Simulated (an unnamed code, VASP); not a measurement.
WS2 in VASP and in the unnamed code

File POSCAR:

```
WS2
1.0
    3.1699463305      0.0000000000      0.0000000000
   -1.5849731653      2.7452540509      0.0000000000
    0.0000000000      0.0000000000     12.4910703517
W S
2 4
Direct
    0.3333333333      0.6666666667      0.2500000000
    0.6666666667      0.3333333333      0.7500000000
    0.6666666667      0.3333333333      0.3751079157
    0.6666666667      0.3333333333      0.1248920843
    0.3333333333      0.6666666667      0.8751079157
    0.3333333333      0.6666666667      0.6248920843
```

Contents of INCAR.step1:

```
SYSTEM = WS2
PREC = Accurate ; ENCUT = 520
ISMEAR = 0 ; SIGMA = 0.01
LREAL = .FALSE. ; LASPH = .TRUE.
NELM = 80 ; NBANDS = 35
GGA = PE ; ALGO = Normal
EDIFF = 1E-4 ; LWAVE = .TRUE.
LCHARG = .FALSE.
```

INCAR.step2

```
SYSTEM = WS2
PREC = Accurate ; ENCUT = 520
EDIFF = 1E-6 ; ISMEAR = 0
SIGMA = 0.01 ; LREAL = .FALSE.
LASPH = .TRUE. ; NELM = 80
ALGO = Normal ; ISIF = 2
LWAVE = .FALSE. ; LCHARG = .FALSE.
METAGGA = R2SCAN ; LMIXTAU = .TRUE.
NBANDS = 35 ; ISTART = 1
```

The input KPOINTS:

```
regular mesh
0
G
  12 12 2
  0 0 0
```

Input for the unnamed code:

```yaml
crystal:
  lattice:
    - [3.1699463305, 0.0, 0.0]
    - [-1.5849731653, 2.7452540509, 0.0]
    - [0.0, 0.0, 12.4910703517]
  atoms:
    - { symbol: W, position: [0.3333333333, 0.6666666667, 0.25] }
    - { symbol: W, position: [0.6666666667, 0.3333333333, 0.75] }
    - { symbol: S, position: [0.6666666667, 0.3333333333, 0.3751079157] }
    - { symbol: S, position: [0.6666666667, 0.3333333333, 0.1248920843] }
    - { symbol: S, position: [0.3333333333, 0.6666666667, 0.8751079157] }
    - { symbol: S, position: [0.3333333333, 0.6666666667, 0.6248920843] }
kpoints:
  mp_grid: { grid: [12, 12, 2] }
  band_path:
    path:
      - [0.0, 0.0, 0.0]
      - [0.5, 0.0, 0.0]
      - [0.3333333333, 0.3333333333, 0.0]
      - [0.0, 0.0, 0.5]
      - [0.5, 0.0, 0.5]
      - [0.3333333333, 0.3333333333, 0.5]
      - [0.171875, 0.174479, 0.0]
    npoints: 1
hamiltonian:
  xc: r2scan
scf:
  occupations: { method: fixed }
  n_extra_bands: 5
output:
  forces: true
  stress: true
  eigenvalues: true
```

Alike in both runs: task single point; functional r2SCAN; k mesh 12 × 12 × 2; no spin polarisation.

|  | VASP | unnamed code |
| --- | --- | --- |
| version | VASP 6.6.1 | unnamed code |
| potentials or method | VASP PAW PBE potentials, release 64 (W_sv, S) | plane waves, PAW |
| plane-wave cutoff (eV) | 520 | 500 |
| occupations | gaussian, width 0.01 eV | fixed |
| valence electrons in the cell | 52 | 52 |

The unnamed code gave:

```
gap on the k mesh at the Fermi level (eV)                     : 1.16
pressure (GPa)                                                : 1.2
traceless stress, the component that is largest in VASP (GPa) : -0.13
rms of the force components (eV/Å)                            : 0.025
```

Task: Estimate VASP's values.

Result: gap on the k mesh at the Fermi level (eV): 1.17; pressure (GPa): 1.4; traceless stress, the component that is largest in VASP (GPa): -0.18; rms of the force components (eV/Å): 0.014.

VASP's potentials were made for PBE, not for r2SCAN. Atom by atom the forces differ by 0.011 eV/Å (rms over components).

Spin-orbit coupling is off throughout.

Time and hardware:

|  | VASP | unnamed code |
| --- | --- | --- |
| wall time | not given | 8.7 s |
| run on | 1 core | 2 threads |
| processor | Intel Xeon 6975P-C (Granite Rapids) | AMD EPYC 7R13 (Zen 3) |
| launch command | `mpirun -np 1 vasp_std > vasp.out` | `dft run input.yaml --threads 2 --pin off --max-ram 20275MiB --backend cpu --events-out ev --progress --plain --runs-dir out` |

Each run was timed once on a host shared with other jobs, which can slow it. A time includes anything else that the run computed. The unnamed code was a development build.
